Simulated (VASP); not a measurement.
# Zr in VASP: single point with PBEsol+D4

Aim: the single point of Zr with PBEsol+D4.

All numbers are computed with VASP 6.6.1; they aren't measurements. Logs are shortened: lines on timing, memory, paths and dates and some standing lists are left out, and cuts for length are marked.

### 1 The cell of the first run

The cell holds a slab with vacuum, 12 atoms: a = 6.357 Å, b = 6.357 Å, c = 21.991 Å, α = 90.00°, β = 90.00°, γ = 120.00°.

### 2 Single point, PBEsol+D4

INCAR

```
PREC = Accurate
ENCUT = 400
EDIFF = 1E-6
ISMEAR = 1
SIGMA = 0.1
LREAL = F
LASPH = T
NELM = 120
ALGO = Normal
ISIF = 2
LWAVE = F
LCHARG = T
LDIPOL = T
IDIPOL = 3
DIPOL = 0.5 0.5 0.430
GGA = PS
IVDW = 13
LELF = T
LVHAR = T
LVACPOTAV = T
NBANDS = 84
GGA_COMPAT = F
NELMDL = -8
```

KPOINTS

```
regular mesh
0
Gamma
  6 6 1
```

POSCAR

```
Zr
1.0
    3.1783111588      5.5049964092      0.0000000000
   -6.3566223175      0.0000000000      0.0000000000
    0.0000000000      0.0000000000     21.9912758577
Zr
12
Direct
    0.1666666667      0.3333333333      0.3183080438
    0.1666666667      0.8333333333      0.3183080438
    0.6666666667      0.3333333333      0.3183080438
    0.6666666667      0.8333333333      0.3183080438
    0.3312261636      0.6725053848      0.4264481329
    0.3333333333      0.1666666667      0.4288268487
    0.8274946152      0.6587207789      0.4264481329
    0.8412792211      0.1687738364      0.4264481329
    0.1829528055      0.3521479686      0.5476916326
    0.1478520314      0.8308048369      0.5476916326
    0.6691951631      0.3170471945      0.5476916326
    0.6666666667      0.8333333333      0.5405580486
```

Potentials or basis: VASP PAW PBE potentials, release 64 (Zr_sv).

Started as:

```
$ cat potpaw_PBE.64/Zr_sv/POTCAR > POTCAR
$ mpirun -np 1 vasp_std > vasp.out
```

OUTCAR:

```text
PREC = Accurate
   ENCUT = 400
   EDIFF = 1E-6
   ISMEAR = 1
   LREAL = F
   LASPH = T
   NELM = 120
   ISIF = 2
   GGA = PS
   IVDW = 13
   NELMDL = -8

 ion  position               nearest neighbor table
   1  0.167  0.333  0.318-   8 2.98   5 3.02   6 3.05   4 3.18   4 3.18   2 3.18   2 3.18   3 3.18
                             3 3.18
   2  0.167  0.833  0.318-   5 2.98   7 3.02   6 3.05   3 3.18   3 3.18   1 3.18   1 3.18   4 3.18
                             4 3.18
   3  0.667  0.333  0.318-   7 2.98   8 3.02   6 3.05   2 3.18   2 3.18   4 3.18   4 3.18   1 3.18
                             1 3.18
   4  0.667  0.833  0.318-   7 3.01   8 3.01   5 3.01   1 3.18   1 3.18   3 3.18   3 3.18   2 3.18
                             2 3.18
   5  0.331  0.673  0.426-   2 2.98   4 3.01   1 3.02  12 3.12   6 3.13   8 3.16   7 3.16   9 3.20
                             8 3.20   7 3.20   6 3.22  10 3.26
   6  0.333  0.167  0.429-   1 3.05   2 3.05   3 3.05   7 3.13   5 3.13   8 3.13   9 3.20  10 3.20
                            11 3.20   7 3.22   5 3.22   8 3.22
   7  0.827  0.659  0.426-   3 2.98   4 3.01   2 3.02  12 3.12   6 3.13   8 3.16   5 3.16  10 3.20
                             8 3.20   5 3.20   6 3.22  11 3.26
   8  0.841  0.169  0.426-   1 2.98   4 3.01   3 3.02  12 3.12   6 3.13   5 3.16   7 3.16  11 3.20
                             5 3.20   7 3.20   6 3.22   9 3.26
   9  0.183  0.352  0.548-  12 3.07  10 3.16  11 3.16   5 3.20   6 3.20  10 3.21  11 3.21   8 3.26
                            12 3.29
  10  0.148  0.831  0.548-  12 3.07  11 3.16   9 3.16   7 3.20   6 3.20  11 3.21   9 3.21   5 3.26
                            12 3.29
  11  0.669  0.317  0.548-  12 3.07  10 3.16   9 3.16   8 3.20   6 3.20  10 3.21   9 3.21   7 3.26
                            12 3.29
  12  0.667  0.833  0.541-  10 3.07   9 3.07  11 3.07   7 3.12   8 3.12   5 3.12  11 3.29   9 3.29
                            10 3.29

  LATTYP: Found a hexagonal cell.
 ALAT       =     6.3566223175
 C/A-ratio  =     3.4595851003

  Lattice vectors:

 A1 = (   3.1783111588,   5.5049964092,   0.0000000000)
 A2 = (  -6.3566223175,   0.0000000000,   0.0000000000)
 A3 = (   0.0000000000,   0.0000000000,  21.9912758577)

Analysis of symmetry for initial positions (statically):
=====================================================================
 Subroutine PRICEL returns:
 Original cell was already a primitive cell.

 Routine SETGRP: Setting up the symmetry group for a
 hexagonal supercell.

 Subroutine GETGRP returns: Found  3 space group operations
 (whereof  1 operations were pure point group operations)
 out of a pool of 24 trial point group operations.

The static configuration has the point symmetry C_1 .
 The point group associated with its full space group is C_3 .

Analysis of symmetry for dynamics (positions and initial velocities):
=====================================================================
 Subroutine PRICEL returns:
 Original cell was already a primitive cell.

 Routine SETGRP: Setting up the symmetry group for a
 hexagonal supercell.

 Subroutine GETGRP returns: Found  3 space group operations
 (whereof  1 operations were pure point group operations)
 out of a pool of 24 trial point group operations.

The dynamic configuration has the point symmetry C_1 .
 The point group associated with its full space group is C_3 .

 Subroutine INISYM returns: Found  3 space group operations
 (whereof  1 operations are pure point group operations),
 and found     1 'primitive' translations

----------------------------------------------------------------------------------------

                                     Primitive cell

  volume of cell :     769.5447

  direct lattice vectors                    reciprocal lattice vectors
     3.178311159  5.504996409  0.000000000     0.000000000  0.181653161  0.000000000
    -6.356622318  0.000000000  0.000000000    -0.157316252  0.090826581  0.000000000
     0.000000000  0.000000000 21.991275858     0.000000000  0.000000000  0.045472578

  length of vectors
     6.356622318  6.356622318 21.991275858     0.181653161  0.181653161  0.045472578

  position of ions in fractional coordinates (direct lattice)
     0.166666667  0.333333333  0.318308044
     0.166666667  0.833333333  0.318308044
[... 39 lines left out ...]
     0.000000000  0.000000000  0.045472578     0.000000000  0.000000000  1.000000000

  Length of vectors
     0.030275527  0.030275527  0.045472578

  Shift w.r.t. Gamma in fractional coordinates (k-lattice)
     0.000000000  0.000000000  0.000000000

 Subroutine IBZKPT returns following result:
 ===========================================

 Found      8 irreducible k-points:

 Following reciprocal coordinates:
            Coordinates               Weight
  0.000000  0.000000  0.000000      1.000000
  0.166667  0.000000  0.000000      6.000000
  0.333333  0.000000  0.000000      6.000000
  0.500000  0.000000  0.000000      3.000000
  0.166667  0.166667  0.000000      6.000000
  0.333333  0.166667  0.000000      6.000000
 -0.333333  0.500000  0.000000      6.000000
  0.333333  0.333333  0.000000      2.000000
   k-points           NKPTS =      8   k-points in BZ     NKDIM =      8   number of bands    NBANDS=     84
   number of dos      NEDOS =    301   number of ions     NIONS =     12
   total plane-waves  NPLWV = 254016
   dimension x,y,z NGX =    42 NGY =   42 NGZ =  144
   dimension x,y,z NGXF=    84 NGYF=   84 NGZF=  288
   ions per type =              12
   NGX,Y,Z   is equivalent  to a cutoff of  10.98, 10.98, 10.89 a.u.
   NGXF,Y,Z  is equivalent  to a cutoff of  21.97, 21.97, 21.77 a.u.
 SYSTEM =  unknown system
   PREC   = accura    normal or accurate (medium, high low for compatibility)
   ISTART =      0    job   : 0-new  1-cont  2-samecut
   ICHARG =      2    charge: 1-file 2-atom 10-const
   ISPIN  =      1    spin polarized calculation?
   LNONCOLLINEAR =      F non collinear calculations
   LSORBIT =      F    spin-orbit coupling
   LASPH  =      T    aspherical Exc in radial PAW
   ENCUT  =  400.0 eV  29.40 Ry    5.42 a.u.  10.37 10.37 35.86*2*pi/ulx,y,z
   NELM   =    120;   NELMIN=  2; NELMDL= -8     # of ELM steps
   EDIFF  = 0.1E-05   stopping-criterion for ELM
   LREAL  =      F    real-space projection
   EDIFFG = 0.1E-04   stopping-criterion for IOM
   NSW    =      0    number of steps for IOM
   IBRION =     -1    ionic relax: 0-MD 1-quasi-New 2-CG
   NFREE  =      0    steps in history (QN), initial steepest desc. (CG)
   ISIF   =      2    stress and relaxation
   ISYM   =      2    0-nonsym 1-usesym 2-fastsym
   POTIM  = 0.5000    time-step for ionic-motion
   TEBEG  =    0.0;   TEEND  =   0.0 temperature during run
   PSTRESS=    0.0 pullay stress
   NELECT =     144.0000    total number of electrons
   NUPDOWN=      -1.0000    fix difference up-down
   EMIN   =  10.00;   EMAX   =-10.00  energy-range for DOS
   EFERMI =   0.00;   METHOD = LEGACY
   ISMEAR =     1;   SIGMA  =   0.10  broadening in eV -4-tet -1-fermi 0-gaus
   EFERMI_NEDOS =   21; number of points for ismear=-14 and -15
   IALGO  =     38    algorithm
   IMIX   =      4    mixing-type and parameters
     AMIX     =   0.40;   BMIX     =  1.00
     AMIX_MAG =   1.60;   BMIX_MAG =  1.00
  volume/ion in A,a.u.               =      64.13       432.76
  Fermi-wavevector in a.u.,A,eV,Ry     =   0.936378  1.769497 11.929630  0.876803
  Thomas-Fermi vector in A             =   2.063381
   LORBIT       =      0    0 simple, 1 ext, 2 COOP (PROOUT), +10 PAW based schemes
   GGA     = PS    functional components
   LHFCALC =     F    Hartree Fock is set to
   AEXX    =    0.0000 exact exchange contribution
   IVDW    =    13    specifies the selected vdW correction
   LEPSILON=     F    determine dielectric tensor
   LRPA    =     F    only Hartree local field effects (RPA)
 non-spin polarized calculation
 Methfessel and Paxton  Order N= 1 SIGMA  =   0.10
  energy-cutoff  :      400.00
  volume of cell :      769.54
 maximum number of plane-waves:     14012
 NGX is ok and might be reduce to    42

 dipolmoment           0.000000      0.000000      0.046824 electrons x Angstroem

 number of electron     144.0000000 magnetization

 dipolmoment           0.000000      0.000000     -0.038946 electrons x Angstroem

 Free energy of the ion-electron system (eV)
  ---------------------------------------------------
  ext. energy  EPLUGINS =         0.00000000
  ---------------------------------------------------
  free energy    TOTEN  =      -101.08303397 eV

  energy without entropy =     -101.07843108  energy(sigma->0) =     -101.08149967

 E-fermi :   0.5529     XC(G=0):  -4.8699

 val. band max:        0.5464298218   @ k =   0.1667   0.0000   0.0000
 cond. band min:       0.5537456473   @ k =   0.0000   0.0000   0.0000
 fundamental gap:      0.0073158255
 Fermi energy:         0.5528542828

 k-point     1 :       0.0000    0.0000    0.0000
  band No.  band energies     occupation
      1     -48.1850      2.00000
      2     -48.1166      2.00000
      3     -48.0953      2.00000
      4     -48.0953      2.00000
      5     -48.0029      2.00000
      6     -48.0014      2.00000
[... 685 lines left out ...]
     83       1.4976     -0.00000
     84       1.5318     -0.00000

------------------------ aborting loop because EDIFF is reached ----------------------------------------

  DFT-D4 for vdW energy calculation

  Edisp (eV):   -0.94614

  FORCE on cell =-STRESS in cart. coord.  units (eV):
  Direction    XX          YY          ZZ          XY          YZ          ZX
  --------------------------------------------------------------------------------------
  -------------------------------------------------------------------------------------
  Total      -9.10616    -9.10616    -2.42073     0.00000     0.00000    -0.00000
  in kB     -18.95885   -18.95885    -5.03992     0.00000     0.00000    -0.00000
  external pressure =      -14.32 kB  Pullay stress =        0.00 kB

 VOLUME and BASIS-vectors are now :
 -----------------------------------------------------------------------------
  energy-cutoff  :      400.00
  volume of cell :      769.54
      direct lattice vectors                 reciprocal lattice vectors
     3.178311159  5.504996409  0.000000000     0.000000000  0.181653161  0.000000000
    -6.356622318  0.000000000  0.000000000    -0.157316252  0.090826581  0.000000000
     0.000000000  0.000000000 21.991275858     0.000000000  0.000000000  0.045472578

 POSITION                                       TOTAL-FORCE (eV/Angst)
 -----------------------------------------------------------------------------------
     -1.58916      0.91750      7.00000         0.029960      0.124613     -0.164320
     -4.76747      0.91750      7.00000        -0.122899     -0.036360     -0.164320
      0.00000      3.67000      7.00000         0.092938     -0.088253     -0.164320
     -3.17831      3.67000      7.00000         0.000000     -0.000000     -0.389817
     -3.22212      1.82340      9.37814         0.034448      0.062485      0.611960
     -0.00000      1.83500      9.43045        -0.000000     -0.000000      0.569843
     -1.55720      4.55535      9.37814        -0.071337     -0.001410      0.611960
      1.60102      4.63124      9.37814         0.036889     -0.061075      0.611960
     -1.65699      1.00715     12.04444         0.162866     -0.332949     -0.494969
     -4.81119      0.81392     12.04444         0.206909      0.307521     -0.494969
      0.11156      3.68392     12.04444        -0.369775      0.025428     -0.494969
     -3.17831      3.67000     11.88756         0.000000     -0.000000     -0.038041
 -----------------------------------------------------------------------------------
    total drift:                                0.000006      0.000003     -0.000597

  FREE ENERGIE OF THE ION-ELECTRON SYSTEM (eV)
  ---------------------------------------------------
  free  energy   TOTEN  =      -102.0291759689 eV

  energy  without entropy=     -102.0245730742  energy(sigma->0) =     -102.02764167

 vacuum level on the upper side and lower side of the slab         4.715         4.916
```

Wall time 23 min (1 thread of Oxide Virtual Turin-like, shared host); peak memory 0.62 GiB.

What came out:

| Property | Result |
| --- | --- |
| Free energy | -102.0292 eV |
| Largest force | 0.618 eV/Å |
| Band gap on the k mesh | zero (bands 72 and 73 overlap by 0.96 eV) |
| Dispersion energy per atom | -0.079 eV |

Forces on the atoms (eV/Å):
```
Zr   0.030  0.125 -0.164
Zr  -0.123 -0.036 -0.164
Zr   0.093 -0.088 -0.164
Zr   0.000  0.000 -0.390
Zr   0.034  0.062  0.612
Zr   0.000  0.000  0.570
Zr  -0.071 -0.001  0.612
Zr   0.037 -0.061  0.612
Zr   0.163 -0.333 -0.495
Zr   0.207  0.308 -0.495
Zr  -0.370  0.025 -0.495
Zr   0.000  0.000 -0.038
```

Levels at points of the mesh, in eV from the Fermi level:
| k point | band 69 | band 70 | band 71 | band 72 | band 73 | band 74 | band 75 | band 76 |
| --- | --- | --- | --- | --- | --- | --- | --- | --- |
| (0.00, 0.00, 0.00) | 0.02 | 0.02 | 0.07 | 0.76 | 0.89 | 0.89 | 1.01 | 1.01 |
| (0.50, 0.00, 0.00) | -0.43 | -0.27 | -0.24 | -0.09 | -0.06 | -0.03 | 0.04 | 0.05 |

Caveat: the PAW data sets were made with another functional, which shifts forces and pressure a little.
